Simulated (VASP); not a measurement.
A run of VASP 6.6.1 is set up as follows.

Contents of INCAR:

```
ALGO = Normal
EDIFF = 1E-6
ENCUT = 600
GGA_COMPAT = F
ISIF = 2
ISMEAR = 0
LASPH = T
LCHARG = T
LELF = T
LREAL = F
LVHAR = T
LWAVE = F
NBANDS = 27
NELM = 120
PREC = Accurate
SIGMA = 0.02
```

Contents of KPOINTS:

```
k-points
0
Gamma
  6 6 6
```

File POSCAR:

```
BaHfO3
1.0
    4.1217873677      0.0000000000      0.0000000000
    0.0000000000      4.1217873677      0.0000000000
    0.0000000000      0.0000000000      4.1217873677
Ba Hf O
1 1 3
Direct
    0.0000000000      0.0000000000      0.0000000000
    0.5000000000      0.5000000000      0.5000000000
    0.5000000000      0.5000000000      0.0000000000
    0.0000000000      0.5000000000      0.5000000000
    0.5000000000      0.0000000000      0.5000000000
```

Potentials or basis: VASP PAW LDA potentials, release 64 (Ba_sv, Hf_pv, O).

The run is started by

```console
$ cat potpaw_LDA.64/Ba_sv/POTCAR potpaw_LDA.64/Hf_pv/POTCAR potpaw_LDA.64/O/POTCAR > POTCAR
$ mpirun -np 1 vasp_std > vasp.out
```

**Question.** What does it give for the pressure?

**Answer.** -0.1 GPa.

**Question.** What does it give for the band gap on the k mesh?

**Answer.** 3.48 eV (least direct gap 3.64 eV).

Caveat: spin-orbit coupling is left out, which moves the levels of the heavy elements. A k mesh can miss the band edges.

Cost: the LDA single point behind this (5 atoms in its input) took 72 s on one MPI rank of Intel Xeon 8481C. The host was shared with other jobs.
